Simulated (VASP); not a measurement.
# SiF in VASP: relaxation of the atoms with PBE+D3(BJ)

Aim: the relaxation of the atoms of SiF with PBE+D3(BJ).

Everything below comes from runs of VASP 6.6.1. Logs are shortened: lines on timing, memory, paths and dates and some standing lists are left out, and cuts for length are marked.

## Step 1: The cell of the first run

The cell holds a slab with vacuum, 4 atoms: a = 3.781 Å, b = 3.781 Å, c = 32.000 Å, α = 90.00°, β = 90.00°, γ = 120.00°.

## Step 2: Relaxation of the atoms, PBE+D3(BJ) (biaxial strain -0.040)

File INCAR:

```
ALGO     = Normal         # electronic algorithm
DIPOL    = 0.5 0.5 0.500
EDIFF    = 1E-7           # SCF threshold, eV
EDIFFG   = -0.01          # ionic threshold
ENCUT    = 520            # plane-wave cutoff, eV
GGA      = PE             # functional
GGA_COMPAT= False        
IBRION   = 2              # ionic algorithm
IDIPOL   = 3            
ISIF     = 2              # what is computed and relaxed
ISMEAR   = 0              # smearing method
IVDW     = 12             # dispersion correction
LASPH    = True           # aspherical terms in the spheres
LCHARG   = False          # write CHGCAR
LDIPOL   = True         
LREAL    = False          # projectors in reciprocal space
LWAVE    = False          # write WAVECAR
NELM     = 120            # most SCF steps
NELMDL   = -8           
NELMIN   = 4            
NSW      = 60             # ionic steps
PREC     = Accurate       # precision mode
SIGMA    = 0.02           # smearing width, eV
```

File KPOINTS:

```
k-points
0
Gamma
  9 9 1
```

File POSCAR:

```
SiF
1.0
    3.7813570938      0.0000000000      0.0000000000
   -1.8906785469      3.2747513040      0.0000000000
    0.0000000000      0.0000000000     32.0000000000
Si F
2 2
Direct
    0.3333333333      0.6666666667      0.5110507894
    0.6666666667      0.3333333333      0.4889492106
    0.3333333333      0.6666666667      0.5618811529
    0.6666666667      0.3333333333      0.4381188471
```

Potentials or basis: VASP PAW PBE potentials, release 64 (Si, F).

Command:

```
> cat potpaw_PBE.64/Si/POTCAR potpaw_PBE.64/F/POTCAR > POTCAR
> mpirun -np 1 vasp_std > vasp.out
```

OUTCAR:

```text
EDIFF = 1E-7
   EDIFFG = -0.01
   ENCUT = 520
   GGA = PE
   IBRION = 2
   ISIF = 2
   ISMEAR = 0
   IVDW = 12
   LASPH = True
   LREAL = False
   NELM = 120
   NELMDL = -8
   NELMIN = 4
   NSW = 60
   PREC = Accurate
 IVDW          = 12

 ion  position               nearest neighbor table
   1  0.333  0.667  0.511-   3 1.63   2 2.29   2 2.29   2 2.29
   2  0.667  0.333  0.489-   4 1.63   1 2.29   1 2.29   1 2.29
   3  0.333  0.667  0.562-   1 1.63
   4  0.667  0.333  0.438-   2 1.63

  LATTYP: Found a hexagonal cell.
 ALAT       =     3.7813570938
 C/A-ratio  =     8.4625702377

  Lattice vectors:

 A1 = (   3.7813570938,   0.0000000000,   0.0000000000)
 A2 = (  -1.8906785469,   3.2747513040,   0.0000000000)
 A3 = (   0.0000000000,   0.0000000000,  32.0000000000)

Analysis of symmetry for initial positions (statically):
=====================================================================
 Subroutine PRICEL returns:
 Original cell was already a primitive cell.

 Routine SETGRP: Setting up the symmetry group for a
 hexagonal supercell.

 Subroutine GETGRP returns: Found 12 space group operations
 (whereof 12 operations were pure point group operations)
 out of a pool of 24 trial point group operations.

The static configuration has the point symmetry D_3d.

Analysis of symmetry for dynamics (positions and initial velocities):
=====================================================================
 Subroutine PRICEL returns:
 Original cell was already a primitive cell.

 Routine SETGRP: Setting up the symmetry group for a
 hexagonal supercell.

 Subroutine GETGRP returns: Found 12 space group operations
 (whereof 12 operations were pure point group operations)
 out of a pool of 24 trial point group operations.

The dynamic configuration has the point symmetry D_3d.

 Subroutine INISYM returns: Found 12 space group operations
 (whereof 12 operations are pure point group operations),
 and found     1 'primitive' translations

----------------------------------------------------------------------------------------

                                     Primitive cell

  volume of cell :     396.2561

  direct lattice vectors                    reciprocal lattice vectors
     3.781357094  0.000000000  0.000000000     0.264455320  0.152683350  0.000000000
    -1.890678547  3.274751304  0.000000000     0.000000000  0.305366700  0.000000000
     0.000000000  0.000000000 32.000000000     0.000000000  0.000000000  0.031250000

[... 93 lines left out ...]
     AMIX     =   0.40;   BMIX     =  1.00
     AMIX_MAG =   1.60;   BMIX_MAG =  1.00
  volume/ion in A,a.u.               =      99.06       668.52
  Fermi-wavevector in a.u.,A,eV,Ry     =   0.624535  1.180201  5.306877  0.390044
  Thomas-Fermi vector in A             =   1.685126
   LORBIT       =      0    0 simple, 1 ext, 2 COOP (PROOUT), +10 PAW based schemes
   GGA     = PE    functional components
   LHFCALC =     F    Hartree Fock is set to
   AEXX    =    0.0000 exact exchange contribution
   IVDW    =    12    specifies the selected vdW correction
   LEPSILON=     F    determine dielectric tensor
   LRPA    =     F    only Hartree local field effects (RPA)
 conjugate gradient relaxation of ions
 non-spin polarized calculation
 Gauss-broadening in eV      SIGMA  =   0.02
  energy-cutoff  :      520.00
  volume of cell :      396.26
 maximum number of plane-waves:     10708
   NGX = 15   NGY = 15   NGZ =119

--------------------------------------- Ionic step        1  -------------------------------------------

 number of electron      21.9999994 magnetization

 Free energy of the ion-electron system (eV)
  ---------------------------------------------------
  ext. energy  EPLUGINS =         0.00000000
  ---------------------------------------------------
  free energy    TOTEN  =       -21.06054607 eV

  energy without entropy =      -21.06054607  energy(sigma->0) =      -21.06054607

------------------------ aborting loop because EDIFF is reached ----------------------------------------

 Edisp (eV)   -0.40612

 E8    (eV) :    -0.1642
[... 153 lines left out ...]
  FREE ENERGIE OF THE ION-ELECTRON SYSTEM (eV)
  ---------------------------------------------------
  free  energy   TOTEN  =       -21.4852684822 eV

  energy  without entropy=      -21.4852684822  energy(sigma->0) =      -21.48526848

 dipolmoment           0.000000      0.000000      0.000000 electrons x Angstroem

--------------------------------------- Ionic step        5  -------------------------------------------

 number of electron      21.9999983 magnetization

 dipolmoment           0.000000      0.000000     -0.000000 electrons x Angstroem

 Free energy of the ion-electron system (eV)
  ---------------------------------------------------
  ext. energy  EPLUGINS =         0.00000000
  ---------------------------------------------------
  free energy    TOTEN  =       -21.08177122 eV

  energy without entropy =      -21.08177122  energy(sigma->0) =      -21.08177122

 E-fermi :  -4.6502     XC(G=0):  -1.7636

 val. band max:       -4.7945301096   @ k =   0.0000   0.0000   0.0000
 cond. band min:      -4.4699870629   @ k =   0.0000   0.0000   0.0000
 fundamental gap:      0.3245430467
 Fermi energy:        -4.6502234297

 k-point     1 :       0.0000    0.0000    0.0000
  band No.  band energies     occupation
      1     -29.4524      2.00000
      2     -29.4263      2.00000
      3     -15.6608      2.00000
      4     -12.2285      2.00000
      5     -10.8425      2.00000
      6     -10.0711      2.00000
      7     -10.0711      2.00000
      8      -9.9476      2.00000
      9      -9.9476      2.00000
     10      -4.7945      2.00000
     11      -4.7945      2.00000
     12      -4.4700      0.00000
     13      -1.0310      0.00000
     14      -1.0310      0.00000
[... 187 lines left out ...]
      4     -13.1924      2.00000
      5     -10.9194      2.00000
      6     -10.9194      2.00000
      7     -10.8703      2.00000
      8     -10.2345      2.00000
      9      -9.3072      2.00000
     10      -9.3072      2.00000
     11      -7.7411      2.00000
     12      -0.6069      0.00000
     13      -0.6069      0.00000
     14       0.9510      0.00000
     15       1.6140      0.00000

------------------------ aborting loop because EDIFF is reached ----------------------------------------

 vacuum level on the upper side and lower side of the slab       (xc-potential included)        -0.011        -0.011

 Edisp (eV)   -0.40402

 E8    (eV) :    -0.1634

  FORCE on cell =-STRESS in cart. coord.  units (eV):
  Direction    XX          YY          ZZ          XY          YZ          ZX
  --------------------------------------------------------------------------------------
  -------------------------------------------------------------------------------------
  Total       2.21845     2.21845    -0.10730     0.00000     0.00000    -0.00000
  in kB       8.96984     8.96984    -0.43383     0.00000     0.00000    -0.00000
  external pressure =        5.84 kB  Pullay stress =        0.00 kB
[... 19 lines left out ...]
  FREE ENERGIE OF THE ION-ELECTRON SYSTEM (eV)
  ---------------------------------------------------
  free  energy   TOTEN  =       -21.4857895500 eV

  energy  without entropy=      -21.4857895500  energy(sigma->0) =      -21.48578955

 reached required accuracy - stopping structural energy minimisation

 vacuum level on the upper side and lower side of the slab         1.577         1.577
```

OSZICAR:

```text
N       E                     dE             d eps       ncg     rms          rms(c)
DAV:   1     0.174767349245E+03    0.17477E+03   -0.78371E+03   456   0.995E+02
DAV:   2     0.623809932590E+01   -0.16853E+03   -0.16474E+03   579   0.217E+02
DAV:   3    -0.216592065510E+02   -0.27897E+02   -0.27842E+02   381   0.103E+02
[... 87 lines left out ...]
DAV:  11    -0.210817693880E+02   -0.69619E-06   -0.17446E-08   355   0.727E-04    0.176E-04
DAV:  12    -0.210817706974E+02   -0.13094E-05   -0.76245E-08   422   0.126E-03    0.244E-04
DAV:  13    -0.210817710201E+02   -0.32265E-06   -0.68786E-09   362   0.475E-04    0.529E-05
DAV:  14    -0.210817711924E+02   -0.17232E-06   -0.47122E-09   355   0.476E-04    0.157E-04
DAV:  15    -0.210817712167E+02   -0.24258E-07   -0.10103E-09   341   0.334E-04
   5 F= -.21485790E+02 E0= -.21485790E+02  d E =-.623187E-02
```

CONTCAR:

```text
SiF
   1.00000000000000
     3.7813570938000001    0.0000000000000000    0.0000000000000000
    -1.8906785469000000    3.2747513040000000    0.0000000000000000
     0.0000000000000000    0.0000000000000000   32.0000000000000000
  Si              F
     2     2
Direct
     0.3333333332999970    0.6666666667000030    0.5119854837303400
     0.6666666667000030    0.3333333332999970    0.4880145162696600
     0.3333333332999970    0.6666666667000030    0.5629304706867089
     0.6666666667000030    0.3333333332999970    0.4370695293132911

  0.00000000E+00  0.00000000E+00  0.00000000E+00
  0.00000000E+00  0.00000000E+00  0.00000000E+00
  0.00000000E+00  0.00000000E+00  0.00000000E+00
  0.00000000E+00  0.00000000E+00  0.00000000E+00
```

Wall time 8.6 min (1 thread of Intel Xeon Platinum 8375C at 2.90GHz (Ice Lake), shared host); peak memory 0.49 GiB.

What came out:

```
Free energy                : -21.4858 eV
Energy gained by relaxing  : 4.8 meV/atom
Ionic steps                : 5
Band gap on the k mesh     : 0.32 eV
Dispersion energy per atom : -0.101 eV
```

Forces in eV/Å, atoms in the order of the input:
```
Si   0.000  0.000  0.001
Si   0.000  0.000 -0.001
F    0.000  0.000 -0.002
F    0.000  0.000  0.002
```

Step by step:
```
step  energy change (eV)  largest force (eV/Å)  pressure (GPa)
   1              0.0000                0.3767            0.89
   2             -0.0120                0.3733            0.83
   3             -0.0129                0.4247            0.81
   4             -0.0186                0.1211            0.65
   5             -0.0191                0.0020            0.58
```

Final structure:
```yaml
crystal:
  lattice:
    - [3.78136, 0.00000, 0.00000]
    - [-1.89068, 3.27475, 0.00000]
    - [0.00000, 0.00000, 32.00000]
  atoms:
    - { symbol: Si, position: [0.33333, 0.66667, 0.51199] }
    - { symbol: Si, position: [0.66667, 0.33333, 0.48801] }
    - { symbol: F, position: [0.33333, 0.66667, 0.56293] }
    - { symbol: F, position: [0.66667, 0.33333, 0.43707] }
```

Levels at points of the mesh, in eV from the valence-band top:
```csv
k point,band 9,band 10,band 11,band 12,band 13,band 14
"(0.00, 0.00, 0.00)",-5.15,0.00,0.00,0.32,3.76,3.76
```

Caveat: the cell differs from its parent crystal (biaxial strain -0.040).
